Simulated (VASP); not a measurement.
Wanted: the native input for a VASP 6.6.1 run.

* Task: single point
* Functional: PBE
* Potentials or basis: VASP PAW PBE potentials, release 64 (Si, C)
* Cutoff: 600 eV
* k mesh: 4 × 4 × 3
* Occupations: gaussian, width 0.2 eV
* Spin: no spin polarisation
* Dipole correction: no
* Further INCAR settings: ALGO = Normal; EDIFF = 1e-06; NBANDS = 23

The structure of Si5C2 lies in POSCAR:

```
Si5C2
1.0
    4.3203331302      0.0000000000      0.0000000000
    0.0000000000      4.3203331302      0.0000000000
    0.0000000000      0.0000000000      5.3855810460
Si C
5 2
Direct
    0.0000000000      0.5000000000      0.2430238716
    0.5000000000      0.0000000000      0.2430238716
    0.0000000000      0.5000000000      0.7569761284
    0.5000000000      0.0000000000      0.7569761284
    0.0000000000      0.0000000000      0.0000000000
    0.0000000000      0.0000000000      0.6284527043
    0.0000000000      0.0000000000      0.3715472957
```

The cell was generated, and may not be a known phase.

These files were run (other wordings do the same):

INCAR

```
PREC = Accurate ; ENCUT = 600
EDIFF = 1E-6 ; ISMEAR = 0
SIGMA = 0.2 ; LREAL = F
LASPH = T ; NELM = 120
ALGO = Normal ; ISIF = 2
LWAVE = F ; LCHARG = T
GGA = PE ; LELF = T
LVHAR = T ; NBANDS = 23
GGA_COMPAT = F
```

KPOINTS

```
Automatic mesh
0
Gamma
  4 4 3
```

Potentials or basis: VASP PAW PBE potentials, release 64 (Si, C).

Run with:

```bash
$ cat potpaw_PBE.64/Si/POTCAR potpaw_PBE.64/C/POTCAR > POTCAR
$ mpirun -np 1 vasp_std > vasp.out
```

Results of the run:

```json
{"Pressure": "-0.1 GPa", "Largest force": "0.067 eV/Å", "Band gap on the k mesh": "zero (bands 14 and 15 overlap by 2.48 eV)"}
```

Caveat: the k points lie up to 0.39 Å⁻¹ apart, too coarse for converged energies and pressures of a metal.

Wall time 30 s on 1 thread of Intel Xeon 8481C, on a shared host, peak memory 0.24 GiB.
